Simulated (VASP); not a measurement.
A run of VASP 6.6.1 is set up as follows.

INCAR

```
SYSTEM = YN
PREC = Accurate ; ENCUT = 600
EDIFF = 1E-6 ; ISMEAR = -1
SIGMA = 0.05 ; LREAL = .FALSE.
LASPH = .TRUE. ; NELM = 120
ALGO = Normal ; ISIF = 2
LWAVE = .FALSE. ; LCHARG = .TRUE.
GGA = RE ; IVDW = 13
LELF = .TRUE. ; LVHAR = .TRUE.
NBANDS = 15 ; GGA_COMPAT = .FALSE.
```

Contents of KPOINTS:

```
regular mesh
0
G
  9 9 9
  0 0 0
```

The input POSCAR:

```
YN
1.0
    0.0000000000      2.6168613338      2.6168613338
    2.6168613338      0.0000000000      2.6168613338
    2.6168613338      2.6168613338      0.0000000000
Y N
1 1
Direct
    0.0000000000      0.0000000000      0.0000000000
    0.2500000000      0.2500000000      0.2500000000
```

Potentials or basis: VASP PAW PBE potentials, release 64 (Y_sv, N).

Command:

```sh
$ cat potpaw_PBE.64/Y_sv/POTCAR potpaw_PBE.64/N/POTCAR > POTCAR
$ mpirun -np 1 vasp_std > vasp.out
```

What does it give for the dispersion energy per atom?

-0.406 eV.

Predict the band gap on the k mesh.

2.25 eV (least direct gap 2.40 eV).

Caveat: an odd mesh through Γ misses points on the zone boundary, where band edges can lie.

Timing: the revPBE+D4 single point behind this (2 atoms in its input) needed 31 s of wall time on one MPI rank of AMD EPYC 7R43 (Zen 3). The host was shared, so the time is rough.
